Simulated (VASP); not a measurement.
# B3W (Fm-3m) in VASP: further runs

Runs on B3W. Level: r2SCAN. Tasks: relaxation of cell and atoms, single point.

All numbers are computed with VASP 6.6.1; they aren't measurements. Logs are shortened: lines on timing, memory, paths and dates and some standing lists are left out, and cuts for length are marked.

**1. The cell of the first run**

The structure is cubic, space group Fm-3m (No. 225). The conventional cell has a = 5.451 Å, b = 5.451 Å, c = 5.451 Å, α = 90.00°, β = 90.00°, γ = 90.00°. B (site symmetry m-3m) has 8 B at 2.36 Å and 6 W at 2.73 Å within 3.1 Å. Within 3.1 Å of B (site symmetry -43m) lie 10 B at 2.36 to 2.73 Å and 4 W at 2.36 Å. W (site symmetry m-3m) has 14 B at 2.36 to 2.73 Å within 3.1 Å.

**2. Relaxation of cell and atoms, r2SCAN**

Contents of POSCAR:

```
B3W
1.0
    0.0000000000      2.7253419737      2.7253419737
    2.7253419737      0.0000000000      2.7253419737
    2.7253419737      2.7253419737      0.0000000000
B W
3 1
Direct
    0.5000000000      0.5000000000      0.5000000000
    0.2500000000      0.2500000000      0.2500000000
    0.7500000000      0.7500000000      0.7500000000
    0.0000000000      0.0000000000      0.0000000000
```

Contents of INCAR.step1:

```
SYSTEM = B3W
ALGO     = Normal         ! electronic algorithm
EDIFF    = 1E-5           ! SCF threshold, eV
EDIFFG   = -0.005         ! ionic threshold
ENCUT    = 550            ! plane-wave cutoff, eV
GGA      = PE             ! functional
GGA_COMPAT= .False.      
IBRION   = 2              ! ionic algorithm
ISIF     = 3              ! what is computed and relaxed
ISMEAR   = 0              ! smearing method
LASPH    = .True.         ! aspherical terms in the spheres
LCHARG   = .False.        ! write CHGCAR
LREAL    = .False.        ! projectors in reciprocal space
LWAVE    = .True.         ! write WAVECAR
NELM     = 120            ! most SCF steps
NELMIN   = 4            
NSW      = 100            ! ionic steps
PREC     = Accurate       ! precision mode
SIGMA    = 0.1            ! smearing width, eV
```

Contents of INCAR.step2:

```
SYSTEM = B3W
ALGO     = Normal         ! electronic algorithm
EDIFF    = 1E-7           ! SCF threshold, eV
EDIFFG   = -0.04          ! ionic threshold
ENCUT    = 550            ! plane-wave cutoff, eV
GGA_COMPAT= .False.      
IBRION   = 2              ! ionic algorithm
ISIF     = 3              ! what is computed and relaxed
ISMEAR   = 0              ! smearing method
ISTART   = 1            
LASPH    = .True.         ! aspherical terms in the spheres
LCHARG   = .False.        ! write CHGCAR
LMIXTAU  = .True.       
LREAL    = .False.        ! projectors in reciprocal space
LWAVE    = .False.        ! write WAVECAR
METAGGA  = R2SCAN         ! meta-GGA
NELM     = 120            ! most SCF steps
NELMIN   = 4            
NSW      = 90             ! ionic steps
PREC     = Accurate       ! precision mode
SIGMA    = 0.1            ! smearing width, eV
```

Contents of KPOINTS:

```
k-points
0
Gamma
  6 6 6
  0 0 0
```

Potentials or basis: VASP PAW PBE potentials, release 64 (B, W_sv).

The run is started by

```console
$ cat potpaw_PBE.64/B/POTCAR potpaw_PBE.64/W_sv/POTCAR > POTCAR
$ cp INCAR.step1 INCAR
$ mpirun -np 1 vasp_std > vasp.out
$ cp INCAR.step2 INCAR
$ mpirun -np 1 vasp_std > vasp.out
```

OUTCAR:

```text
SYSTEM = B3W
   EDIFF = 1E-7
   EDIFFG = -0.04
   ENCUT = 550
   IBRION = 2
   ISIF = 3
   ISMEAR = 0
   ISTART = 1
   LASPH = .True.
   LREAL = .False.
   METAGGA = R2SCAN
   NELM = 120
   NELMIN = 4
   NSW = 90
   PREC = Accurate

 ion  position               nearest neighbor table
   1  0.500  0.500  0.500-   4 2.73   4 2.73   4 2.73   4 2.73   4 2.73   4 2.73
   2  0.250  0.250  0.250-   4 2.36   4 2.36   4 2.36   4 2.36
   3  0.750  0.750  0.750-   4 2.36   4 2.36   4 2.36   4 2.36
   4  0.000  0.000  0.000-   3 2.36   3 2.36   3 2.36   2 2.36   2 2.36   2 2.36   3 2.36   2 2.36
                             1 2.73   1 2.73   1 2.73   1 2.73   1 2.73   1 2.73

  LATTYP: Found a face centered cubic cell.
 ALAT       =     5.4506839474

  Lattice vectors:

 A1 = (   0.0000000000,   2.7253419737,   2.7253419737)
 A2 = (   2.7253419737,   0.0000000000,   2.7253419737)
 A3 = (   2.7253419737,   2.7253419737,   0.0000000000)

Analysis of symmetry for initial positions (statically):
=====================================================================
 Subroutine PRICEL returns:
 Original cell was already a primitive cell.

 Routine SETGRP: Setting up the symmetry group for a
 face centered cubic supercell.

 Subroutine GETGRP returns: Found 48 space group operations
 (whereof 48 operations were pure point group operations)
 out of a pool of 48 trial point group operations.

The static configuration has the point symmetry O_h .

Analysis of symmetry for dynamics (positions and initial velocities):
=====================================================================
 Subroutine PRICEL returns:
 Original cell was already a primitive cell.

 Routine SETGRP: Setting up the symmetry group for a
 face centered cubic supercell.

 Subroutine GETGRP returns: Found 48 space group operations
 (whereof 48 operations were pure point group operations)
 out of a pool of 48 trial point group operations.

The dynamic configuration has the point symmetry O_h .

 Subroutine INISYM returns: Found 48 space group operations
 (whereof 48 operations are pure point group operations),
 and found     1 'primitive' translations

----------------------------------------------------------------------------------------

                                     Primitive cell

  volume of cell :      40.4849

  direct lattice vectors                    reciprocal lattice vectors
     0.000000000  2.725341974  2.725341974    -0.183463215  0.183463215  0.183463215
     2.725341974  0.000000000  2.725341974     0.183463215 -0.183463215  0.183463215
     2.725341974  2.725341974  0.000000000     0.183463215  0.183463215 -0.183463215

  length of vectors
     3.854215581  3.854215581  3.854215581     0.317767609  0.317767609  0.317767609

  position of ions in fractional coordinates (direct lattice)
     0.500000000  0.500000000  0.500000000
     0.250000000  0.250000000  0.250000000
     0.750000000  0.750000000  0.750000000
     0.000000000  0.000000000  0.000000000

  ion indices of the primitive-cell ions
   primitive index   ion index
                 1           1
                 2           2
                 3           3
                 4           4

----------------------------------------------------------------------------------------

 KPOINTS: k-points

Automatic generation of k-mesh.
 Grid dimensions read from file:
 generate k-points for:    6    6    6

 Generating k-lattice:

  Cartesian coordinates                     Fractional coordinates (reciprocal lattice)
    -0.030577202  0.030577202  0.030577202     0.166666667  0.000000000  0.000000000
     0.030577202 -0.030577202  0.030577202     0.000000000  0.166666667  0.000000000
     0.030577202  0.030577202 -0.030577202     0.000000000  0.000000000  0.166666667

  Length of vectors
     0.052961268  0.052961268  0.052961268

  Shift w.r.t. Gamma in fractional coordinates (k-lattice)
     0.000000000  0.000000000  0.000000000

 Subroutine IBZKPT returns following result:
 ===========================================

 Found     16 irreducible k-points:

 Following reciprocal coordinates:
            Coordinates               Weight
  0.000000  0.000000  0.000000      1.000000
  0.166667  0.000000  0.000000      8.000000
  0.333333  0.000000  0.000000      8.000000
  0.500000  0.000000  0.000000      4.000000
  0.166667  0.166667  0.000000      6.000000
  0.333333  0.166667  0.000000     24.000000
[... 8 lines left out ...]
 -0.333333  0.333333  0.166667     24.000000
 -0.333333  0.500000  0.166667     12.000000
   k-points           NKPTS =     16   k-points in BZ     NKDIM =     16   number of bands    NBANDS=     15
   number of dos      NEDOS =    301   number of ions     NIONS =      4
   total plane-waves  NPLWV =  27000
   dimension x,y,z NGX =    30 NGY =   30 NGZ =   30
   dimension x,y,z NGXF=    60 NGYF=   60 NGZF=   60
   ions per type =               3   1
   NGX,Y,Z   is equivalent  to a cutoff of  12.94, 12.94, 12.94 a.u.
   NGXF,Y,Z  is equivalent  to a cutoff of  25.88, 25.88, 25.88 a.u.
 SYSTEM =  B3W
   PREC   = accura    normal or accurate (medium, high low for compatibility)
   ISTART =      1    job   : 0-new  1-cont  2-samecut
   ICHARG =      0    charge: 1-file 2-atom 10-const
   ISPIN  =      1    spin polarized calculation?
   LNONCOLLINEAR =      F non collinear calculations
   LSORBIT =      F    spin-orbit coupling
   LASPH  =      T    aspherical Exc in radial PAW
   ENCUT  =  550.0 eV  40.42 Ry    6.36 a.u.   7.37  7.37  7.37*2*pi/ulx,y,z
   NELM   =    120;   NELMIN=  4; NELMDL=  0     # of ELM steps
   EDIFF  = 0.1E-06   stopping-criterion for ELM
   LREAL  =      F    real-space projection
   EDIFFG = -.4E-01   stopping-criterion for IOM
   NSW    =     90    number of steps for IOM
   IBRION =      2    ionic relax: 0-MD 1-quasi-New 2-CG
   NFREE  =      1    steps in history (QN), initial steepest desc. (CG)
   ISIF   =      3    stress and relaxation
   ISYM   =      2    0-nonsym 1-usesym 2-fastsym
   POTIM  = 0.5000    time-step for ionic-motion
   TEBEG  =    0.0;   TEEND  =   0.0 temperature during run
   PSTRESS=    0.0 pullay stress
   NELECT =      23.0000    total number of electrons
   NUPDOWN=      -1.0000    fix difference up-down
   EMIN   =  10.00;   EMAX   =-10.00  energy-range for DOS
   EFERMI =   0.00;   METHOD = LEGACY
   ISMEAR =     0;   SIGMA  =   0.10  broadening in eV -4-tet -1-fermi 0-gaus
   EFERMI_NEDOS =   21; number of points for ismear=-14 and -15
   IALGO  =     38    algorithm
   IMIX   =      4    mixing-type and parameters
     AMIX     =   0.40;   BMIX     =  1.00
     AMIX_MAG =   1.60;   BMIX_MAG =  1.00
  volume/ion in A,a.u.               =      10.12        68.30
  Fermi-wavevector in a.u.,A,eV,Ry     =   1.355875  2.562233 25.012924  1.838398
  Thomas-Fermi vector in A             =   2.482926
   LORBIT       =      0    0 simple, 1 ext, 2 COOP (PROOUT), +10 PAW based schemes
   METAGGA = R2SCAN    functional components
   LHFCALC =     F    Hartree Fock is set to
   AEXX    =    0.0000 exact exchange contribution
   IVDW    =     0    specifies the selected vdW correction
   LEPSILON=     F    determine dielectric tensor
   LRPA    =     F    only Hartree local field effects (RPA)
 conjugate gradient relaxation of ions
 non-spin polarized calculation
 Gauss-broadening in eV      SIGMA  =   0.10
  energy-cutoff  :      550.00
  volume of cell :       40.48
 maximum number of plane-waves:      1243
 NGX is ok and might be reduce to    30
   NGX = 15   NGY = 15   NGZ = 15

--------------------------------------- Ionic step        1  -------------------------------------------

 number of electron      23.0000000 magnetization

 Free energy of the ion-electron system (eV)
  ---------------------------------------------------
  ext. energy  EPLUGINS =         0.00000000
  ---------------------------------------------------
  free energy    TOTEN  =       -66.84869554 eV

  energy without entropy =      -66.83503473  energy(sigma->0) =      -66.84186513

------------------------ aborting loop because EDIFF is reached ----------------------------------------

  FORCE on cell =-STRESS in cart. coord.  units (eV):
  Direction    XX          YY          ZZ          XY          YZ          ZX
  --------------------------------------------------------------------------------------
  -------------------------------------------------------------------------------------
  Total       -5.4867218     -5.4867218     -5.4867218     -0.0000000      0.0000000      0.0000000
  in kB     -217.1353393   -217.1353393   -217.1353393     -0.0000000      0.0000000      0.0000000
  external PRESSURE =    -217.1353393 kB  Pullay stress =       0.0000000 kB
[... 23 lines left out ...]
  energy  without entropy=      -66.8350347267  energy(sigma->0) =      -66.84186513

--------------------------------------- Ionic step        2  -------------------------------------------

 number of electron      23.0000002 magnetization

 E-fermi :  10.9820     XC(G=0): -14.5903

 val. band max:       10.8937029226   @ k =   0.3333   0.3333   0.0000
 cond. band min:      11.0626741028   @ k =   0.3333   0.3333   0.0000
 fundamental gap:      0.1689711802
 Fermi energy:        10.9820158469

 k-point     1 :       0.0000    0.0000    0.0000
  band No.  band energies     occupation
      1     -64.6608      2.00000
      2     -28.4429      2.00000
      3     -28.4429      2.00000
      4     -28.4429      2.00000
      5      -5.3889      2.00000
      6       4.1136      2.00000
      7       4.1136      2.00000
      8       4.1136      2.00000
      9       9.3279      2.00000
     10       9.3279      2.00000
     11       9.3279      2.00000
     12       9.6724      2.00000
     13       9.6724      2.00000
     14       9.7485      2.00000
     15      14.2009      0.00000
[... 303 lines left out ...]
  energy  without entropy=      -67.0028914759  energy(sigma->0) =      -67.00588151

--------------------------------------- Ionic step        3  -------------------------------------------

 number of electron      23.0000001 magnetization

 Free energy of the ion-electron system (eV)
  ---------------------------------------------------
  ext. energy  EPLUGINS =         0.00000000
  ---------------------------------------------------
  free energy    TOTEN  =       -67.19839976 eV

  energy without entropy =      -67.18558384  energy(sigma->0) =      -67.19199180

 E-fermi :   9.8763     XC(G=0): -14.1253

 val. band max:        9.8279730856   @ k =   0.5000   0.3333   0.1667
 cond. band min:       9.8857770731   @ k =   0.3333   0.3333   0.0000
 fundamental gap:      0.0578039875
 Fermi energy:         9.8762723669

 k-point     1 :       0.0000    0.0000    0.0000
  band No.  band energies     occupation
      1     -65.9134      2.00000
      2     -29.6153      2.00000
      3     -29.6153      2.00000
      4     -29.6153      2.00000
      5      -5.6739      2.00000
      6       3.6428      2.00000
      7       3.6428      2.00000
      8       3.6428      2.00000
      9       8.3607      2.00000
     10       8.5227      2.00000
     11       8.5227      2.00000
     12       8.5227      2.00000
     13       8.8095      2.00000
     14       8.8095      2.00000
     15      12.3092      0.00000
[... 299 lines left out ...]
  FREE ENERGIE OF THE ION-ELECTRON SYSTEM (eV)
  ---------------------------------------------------
  free  energy   TOTEN  =       -67.1983997552 eV

  energy  without entropy=      -67.1855838370  energy(sigma->0) =      -67.19199180

 reached required accuracy - stopping structural energy minimisation
```

Run time: 4.5 min. Hardware: 1 thread of Intel Xeon 8481C, shared host; peak memory 0.19 GiB.

What came out:

```
Free energy                           : -67.1984 eV
Relaxed volume                        : 8.97 Å³/atom
Relaxed cell                          : a = 3.702 Å, b = 3.702 Å, c = 3.702 Å, α = 60.00°, β = 60.00°, γ = 60.00°
Space group after relaxing (to 0.1 Å) : Fm-3m (No. 225)
Energy gained by relaxing             : 87.4 meV/atom
Ionic steps                           : 3
Pressure after relaxing               : -0.4 GPa
Band gap on the k mesh                : zero (an odd number of electrons rules out a gap without spin polarisation)
```

The path:
```tsv
step	energy change (eV)	largest force (eV/Å)	pressure (GPa)	volume (Å³)
1	0.0000	0.0000	-21.71	40.48
2	-0.1602	0.0000	23.29	32.97
3	-0.3497	0.0000	-0.44	35.86
```

Final structure:
```xyz
4
Lattice="0.0000 2.6174 2.6174 2.6174 0.0000 2.6174 2.6174 2.6174 0.0000" Properties=species:S:1:pos:R:3 pbc="T T T"
B     2.6174    2.6174    2.6174
B     1.3087    1.3087    1.3087
B     3.9262    3.9262    3.9262
W     0.0000    0.0000    0.0000
```

Caveat: the PAW data sets were made with another functional, which shifts forces and pressure a little; spin-orbit coupling is left out, which moves the levels of the heavy elements; an odd number of electrons without spin polarisation forces a metal; a magnetic or distorted state may lie lower.

[end of part 1 of 2]

The gap in the log of VASP goes by the Fermi energy; the results here count the filled bands.